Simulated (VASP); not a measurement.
# TiTl2Te3 in VASP: further runs

TiTl2Te3 is run at these levels: PBE; tasks: single point.

Everything below comes from runs of VASP 6.6.1. Logs are shortened: lines on timing, memory, paths and dates and some standing lists are left out, and cuts for length are marked.

### Step 1. The cell of the first run

The typed cell holds 12 atoms: a = 6.843 Å, b = 8.109 Å, c = 8.089 Å, α = 120.09°, β = 90.02°, γ = 90.05°.

### Step 2. Single point, PBE

The input, INCAR:

```
ALGO = Normal ; EDIFF = 1E-7
ENCUT = 520 ; GGA = PE
ISIF = 2 ; ISMEAR = 0
LASPH = True ; LCHARG = True
LELF = True ; LREAL = False
LVHAR = True ; LWAVE = False
NBANDS = 68 ; NELM = 60
PREC = Accurate ; SIGMA = 0.2
```

The input, KPOINTS:

```
k-points
0
Gamma
  4 3 3
```

The input, POSCAR:

```
TiTl2Te3
1.0
   -0.0030953912     -0.0028819975      6.8433747934
    8.1088302706     -0.0003931992     -0.0032988376
   -4.0547024995      6.9989534977     -0.0015735578
Ti Tl Te
2 4 6
Direct
    0.0001701812      0.0005451985      1.0020177710
    0.5007383882     -0.0002901582      0.9980089180
   -0.0012409828      0.3319743934      0.6650791071
    0.4985246187      0.3348557493      0.6690276171
    0.5001788656      0.6680325746      0.3361014296
    0.0001647479      0.6650013192      0.3299649669
    0.2493525239      0.7231549827      0.7232684924
    0.7498797851      0.2767666146      0.2769117335
    0.7498857780      0.7236468984      0.9995524222
    0.2510852644     -0.0000591584      0.2768217185
    0.2503013117      0.2760392541      0.9999998176
    0.7509595182      1.0003323317      0.7232460061
```

Potentials or basis: VASP PAW PBE potentials, release 64 (Ti_sv, Tl_d, Te).

Command:

```
$ cat potpaw_PBE.64/Ti_sv/POTCAR potpaw_PBE.64/Tl_d/POTCAR potpaw_PBE.64/Te/POTCAR > POTCAR
$ mpirun -np 1 vasp_std > vasp.out
```

OUTCAR:

```text
EDIFF = 1E-7
   ENCUT = 520
   GGA = PE
   ISIF = 2
   ISMEAR = 0
   LASPH = True
   LREAL = False
   NELM = 60
   PREC = Accurate

 ion  position               nearest neighbor table
   1  0.000  0.001  0.002-  10 2.81   8 2.81   9 2.81  11 2.82   7 2.82  12 2.83
   2  0.501  1.000  0.998-  12 2.81   7 2.81  11 2.82   8 2.82   9 2.82  10 2.83
   3  0.999  0.332  0.665-   8 3.40  12 3.40  10 3.41   4 3.42   9 3.42   7 3.42   4 3.42  11 3.43

   4  0.499  0.335  0.669-  11 3.40   9 3.40   7 3.41  10 3.41   3 3.42   3 3.42  12 3.43   8 3.43

   5  0.500  0.668  0.336-  12 3.40   7 3.40  10 3.42   8 3.42   6 3.42   6 3.42  11 3.43   9 3.43

   6  0.000  0.665  0.330-  11 3.40   9 3.40   8 3.42  10 3.42   5 3.42   5 3.42   7 3.43  12 3.43

   7  0.249  0.723  0.723-   2 2.81   1 2.82   5 3.40   4 3.41   3 3.42   6 3.43
   8  0.750  0.277  0.277-   1 2.81   2 2.82   3 3.40   6 3.42   5 3.42   4 3.43
   9  0.750  0.724  1.000-   1 2.81   2 2.82   6 3.40   4 3.40   3 3.42   5 3.43
  10  0.251  1.000  0.277-   1 2.81   2 2.83   3 3.41   4 3.41   6 3.42   5 3.42
  11  0.250  0.276  1.000-   2 2.82   1 2.82   4 3.40   6 3.40   3 3.43   5 3.43
  12  0.751  0.000  0.723-   2 2.81   1 2.83   5 3.40   3 3.40   4 3.43   6 3.43

  LATTYP: Found a triclinic cell.
 ALAT       =    15.8958987356
 B/A-ratio  =     0.4305120594
 C/A-ratio  =     0.8828450998
 COS(alpha) =     0.0003049391
 COS(beta)  =     0.4409517877
 COS(gamma) =     0.8608550780

  Lattice vectors:

 A1 = (   4.0608932819,  -6.9931895027, -13.6851760290)
 A2 = (   0.0030953912,   0.0028819975,  -6.8433747934)
 A3 = (  12.1635327701,  -6.9993466969,  -0.0017252798)

Analysis of symmetry for initial positions (statically):
=====================================================================
 Subroutine PRICEL returns:
 Original cell was already a primitive cell.

 Routine SETGRP: Setting up the symmetry group for a
 triclinic supercell.

 Subroutine GETGRP returns: Found  1 space group operations
 (whereof  1 operations were pure point group operations)
 out of a pool of  2 trial point group operations.

The static configuration has the point symmetry C_1 .

Analysis of symmetry for dynamics (positions and initial velocities):
=====================================================================
 Subroutine PRICEL returns:
 Original cell was already a primitive cell.

 Routine SETGRP: Setting up the symmetry group for a
 triclinic supercell.

 Subroutine GETGRP returns: Found  1 space group operations
 (whereof  1 operations were pure point group operations)
 out of a pool of  2 trial point group operations.

The dynamic configuration has the point symmetry C_1 .

 Subroutine INISYM returns: Found  1 space group operations
 (whereof  1 operations are pure point group operations),
 and found     1 'primitive' translations

----------------------------------------------------------------------------------------

                                     Primitive cell

  volume of cell :     388.3732

  direct lattice vectors                    reciprocal lattice vectors
    -0.003095391 -0.002881998  6.843374793     0.000059451  0.000067295  0.146126788
     8.108830271 -0.000393199 -0.003298838     0.123325849  0.071446362  0.000085871
    -4.054702500  6.998953498 -0.001573558     0.000006953  0.142882545  0.000060176

  length of vectors
     6.843376100  8.108830951  8.088631831     0.146126816  0.142526682  0.142882558

  position of ions in fractional coordinates (direct lattice)
     0.000170181  0.000545198  0.002017771
     0.500738388  0.999709842  0.998008918
     0.998759017  0.331974393  0.665079107
     0.498524619  0.334855749  0.669027617
     0.500178866  0.668032575  0.336101430
     0.000164748  0.665001319  0.329964967
     0.249352524  0.723154983  0.723268492
     0.749879785  0.276766615  0.276911734
     0.749885778  0.723646898  0.999552422
     0.251085264  0.999940842  0.276821719
     0.250301312  0.276039254  0.999999818
     0.750959518  0.000332332  0.723246006

  ion indices of the primitive-cell ions
   primitive index   ion index
                 1           1
                 2           2
                 3           3
                 4           4
                 5           5
                 6           6
                 7           7
                 8           8
                 9           9
                10          10
                11          11
                12          12

----------------------------------------------------------------------------------------

 KPOINTS: k-points

Automatic generation of k-mesh.
 Grid dimensions read from file:
 generate k-points for:    4    3    3

 Generating k-lattice:

  Cartesian coordinates                     Fractional coordinates (reciprocal lattice)
     0.000014863  0.000016824  0.036531697     0.250000000  0.000000000 -0.000000000
     0.041108616  0.023815454  0.000028624    -0.000000000  0.333333333  0.000000000
     0.000002318  0.047627515  0.000020059     0.000000000 -0.000000000  0.333333333

  Length of vectors
     0.036531704  0.047508894  0.047627519

  Shift w.r.t. Gamma in fractional coordinates (k-lattice)
     0.000000000  0.000000000  0.000000000

 Subroutine IBZKPT returns following result:
 ===========================================

 Found     19 irreducible k-points:

 Following reciprocal coordinates:
            Coordinates               Weight
  0.000000  0.000000  0.000000      1.000000
  0.250000  0.000000  0.000000      2.000000
  0.500000  0.000000  0.000000      1.000000
  0.000000  0.333333  0.000000      2.000000
  0.250000  0.333333 -0.000000      2.000000
  0.500000  0.333333  0.000000      2.000000
[... 11 lines left out ...]
  0.500000 -0.333333  0.333333      2.000000
 -0.250000 -0.333333  0.333333      2.000000
   k-points           NKPTS =     19   k-points in BZ     NKDIM =     19   number of bands    NBANDS=     68
   number of dos      NEDOS =    301   number of ions     NIONS =     12
   total plane-waves  NPLWV = 194400
   dimension x,y,z NGX =    54 NGY =   60 NGZ =   60
   dimension x,y,z NGXF=   108 NGYF=  120 NGZF=  120
   ions per type =               2   4   6
   NGX,Y,Z   is equivalent  to a cutoff of  13.12, 12.30, 12.33 a.u.
   NGXF,Y,Z  is equivalent  to a cutoff of  26.24, 24.60, 24.66 a.u.
 SYSTEM =  unknown system
   PREC   = accura    normal or accurate (medium, high low for compatibility)
   ISTART =      0    job   : 0-new  1-cont  2-samecut
   ICHARG =      2    charge: 1-file 2-atom 10-const
   ISPIN  =      1    spin polarized calculation?
   LNONCOLLINEAR =      F non collinear calculations
   LSORBIT =      F    spin-orbit coupling
   LASPH  =      T    aspherical Exc in radial PAW
   ENCUT  =  520.0 eV  38.22 Ry    6.18 a.u.  12.72 15.08 15.04*2*pi/ulx,y,z
   NELM   =     60;   NELMIN=  2; NELMDL= -5     # of ELM steps
   EDIFF  = 0.1E-06   stopping-criterion for ELM
   LREAL  =      F    real-space projection
   EDIFFG = 0.1E-05   stopping-criterion for IOM
   NSW    =      0    number of steps for IOM
   IBRION =     -1    ionic relax: 0-MD 1-quasi-New 2-CG
   NFREE  =      0    steps in history (QN), initial steepest desc. (CG)
   ISIF   =      2    stress and relaxation
   ISYM   =      2    0-nonsym 1-usesym 2-fastsym
   POTIM  = 0.5000    time-step for ionic-motion
   TEBEG  =    0.0;   TEEND  =   0.0 temperature during run
   PSTRESS=    0.0 pullay stress
   NELECT =     112.0000    total number of electrons
   NUPDOWN=      -1.0000    fix difference up-down
   EMIN   =  10.00;   EMAX   =-10.00  energy-range for DOS
   EFERMI =   0.00;   METHOD = LEGACY
   ISMEAR =     0;   SIGMA  =   0.20  broadening in eV -4-tet -1-fermi 0-gaus
   EFERMI_NEDOS =   21; number of points for ismear=-14 and -15
   IALGO  =     38    algorithm
   IMIX   =      4    mixing-type and parameters
     AMIX     =   0.40;   BMIX     =  1.00
     AMIX_MAG =   1.60;   BMIX_MAG =  1.00
  volume/ion in A,a.u.               =      32.36       218.41
  Fermi-wavevector in a.u.,A,eV,Ry     =   1.081594  2.043917 15.916726  1.169846
  Thomas-Fermi vector in A             =   2.217615
   LORBIT       =      0    0 simple, 1 ext, 2 COOP (PROOUT), +10 PAW based schemes
   GGA     = PE    functional components
   LHFCALC =     F    Hartree Fock is set to
   AEXX    =    0.0000 exact exchange contribution
   IVDW    =     0    specifies the selected vdW correction
   LEPSILON=     F    determine dielectric tensor
   LRPA    =     F    only Hartree local field effects (RPA)
 non-spin polarized calculation
 Gauss-broadening in eV      SIGMA  =   0.20
  energy-cutoff  :      520.00
  volume of cell :      388.37
 maximum number of plane-waves:     10477
 NGX is ok and might be reduce to    54

 number of electron     112.0000003 magnetization

 Free energy of the ion-electron system (eV)
  ---------------------------------------------------
  ext. energy  EPLUGINS =         0.00000000
  ---------------------------------------------------
  free energy    TOTEN  =       -49.20771716 eV

  energy without entropy =      -49.16211514  energy(sigma->0) =      -49.18491615

 E-fermi :   5.2603     XC(G=0):  -9.1224

 val. band max:        5.1414384079   @ k =   0.0000   0.0000   0.0000
 cond. band min:       5.2609434629   @ k =   0.5000   0.0000   0.0000
 fundamental gap:      0.1195050550
 Fermi energy:         5.2603141457

 k-point     1 :       0.0000    0.0000    0.0000
  band No.  band energies     occupation
      1     -52.5409      2.00000
      2     -52.5356      2.00000
      3     -28.8175      2.00000
      4     -28.8166      2.00000
      5     -28.8078      2.00000
      6     -28.8069      2.00000
[... 60 lines left out ...]
     67       7.2215      0.00000
     68       8.1669      0.00000
[... 1276 lines left out ...]
     67       7.4321      0.00000
     68       8.0083      0.00000

------------------------ aborting loop because EDIFF is reached ----------------------------------------

  FORCE on cell =-STRESS in cart. coord.  units (eV):
  Direction    XX          YY          ZZ          XY          YZ          ZX
  --------------------------------------------------------------------------------------
  -------------------------------------------------------------------------------------
  Total        0.0759840      0.2330910      0.3057487      0.0092449      0.0416274      0.0416345
  in kB        0.3134611      0.9615830      1.2613217      0.0381386      0.1717278      0.1717569
  external PRESSURE =       0.8454553 kB  Pullay stress =       0.0000000 kB

 VOLUME and BASIS-vectors are now :
 -----------------------------------------------------------------------------
  energy-cutoff  :      520.00
  volume of cell :      388.37
      direct lattice vectors                 reciprocal lattice vectors
    -0.003095391 -0.002881998  6.843374793     0.000059451  0.000067295  0.146126788
     8.108830271 -0.000393199 -0.003298838     0.123325849  0.071446362  0.000085871
    -4.054702500  6.998953498 -0.001573558     0.000006953  0.142882545  0.000060176

 POSITION                                       TOTAL-FORCE (eV/Angst)
 -----------------------------------------------------------------------------------
     -0.00376      0.01412      0.00116        -0.000147     -0.006180      0.003102
      4.05830      6.98318      3.42187        -0.013470      0.004837     -0.014652
     -0.00787      4.65185      6.83274         0.005529     -0.000699      0.005723
      0.00104      4.68092      3.40943        -0.002331     -0.006089      0.004877
      4.05262      2.35065      3.42018        -0.000479     -0.007437     -0.000552
      4.05447      2.30915     -0.00159         0.001734      0.010849      0.000813
      2.93053      5.06112      1.70289        -0.002641     -0.009177     -0.001601
      1.11914      1.93582      5.13036         0.007583      0.012644      0.000040
      1.81272      6.99338      5.12779        -0.000497      0.005637     -0.000815
      6.98514      1.93635      1.71454        -0.002974      0.005566      0.000669
     -1.81712      6.99812      1.71042         0.005188      0.001567      0.000843
     -2.93218      5.05980      5.13796         0.002504     -0.011519      0.001553
 -----------------------------------------------------------------------------------
    total drift:                               -0.000018      0.000105     -0.000142

  FREE ENERGIE OF THE ION-ELECTRON SYSTEM (eV)
  ---------------------------------------------------
  free  energy   TOTEN  =       -49.2077171590 eV

  energy  without entropy=      -49.1621151403  energy(sigma->0) =      -49.18491615
```

Run time: 18 min. Hardware: 1 thread of Intel Xeon 8481C, shared host; peak memory 0.71 GiB.

What came out:

| Item | Value |
| --- | --- |
| Free energy | -49.2077 eV |
| Pressure | 0.1 GPa |
| Largest force | 0.020 eV/Å |
| Band gap on the k mesh | zero (bands 56 and 57 overlap by 0.69 eV) |

Forces on the atoms (eV/Å):
```
Ti   0.000 -0.006  0.003
Ti  -0.013  0.005 -0.015
Tl   0.006 -0.001  0.006
Tl  -0.002 -0.006  0.005
Tl   0.000 -0.007 -0.001
Tl   0.002  0.011  0.001
Te  -0.003 -0.009 -0.002
Te   0.008  0.013  0.000
Te   0.000  0.006 -0.001
Te  -0.003  0.006  0.001
Te   0.005  0.002  0.001
Te   0.003 -0.012  0.002
```

Stress tensor (GPa, compression positive):
```
0.03 0.00 0.02
0.00 0.10 0.02
0.02 0.02 0.13
```

Caveat: spin-orbit coupling is left out, which moves the levels of the heavy elements.

[end of part 1 of 2]

The gap in the log of VASP goes by the Fermi energy; the results here count the filled bands.